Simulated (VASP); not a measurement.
A run of VASP 6.6.1:

Contents of INCAR:

```
  PREC = Accurate
  ENCUT = 520
  EDIFF = 1E-6
  ISMEAR = 0
  SIGMA = 0.02
  LREAL = F
  LASPH = T
  NELM = 120
  ALGO = Normal
  ISIF = 2
  LWAVE = F
  LCHARG = F
  LDIPOL = T
  IDIPOL = 3
  DIPOL = 0.5 0.5 0.500
  NBANDS = 16
  GGA_COMPAT = F
  NELMDL = -8
```

The input KPOINTS:

```
regular mesh
0
Gamma
  12 12 1
```

Contents of POSCAR:

```
ZnO
1.0
    3.2840000000      0.0000000000      0.0000000000
   -1.6420000000      2.8440274260      0.0000000000
    0.0000000000      0.0000000000     28.0000000000
Zn O
1 1
Direct
    0.3333333333      0.6666666667      0.5051071429
    0.6666666667      0.3333333333      0.4948928571
```

Potentials or basis: VASP PAW LDA potentials, release 64 (Zn, O).

Launch:

```bash
$ cat potpaw_LDA.64/Zn/POTCAR potpaw_LDA.64/O/POTCAR > POTCAR
$ mpirun -np 1 vasp_std > vasp.out
```

Hardware: 1 thread of Intel Xeon 8481C, with other jobs on the host.

**Question.** Estimate the wall time of this run.

**Answer.** Run time: 3 min on 1 thread of Intel Xeon 8481C (shared host), peak memory 0.3 GiB. Counts: scf iterations 27, k points 19.
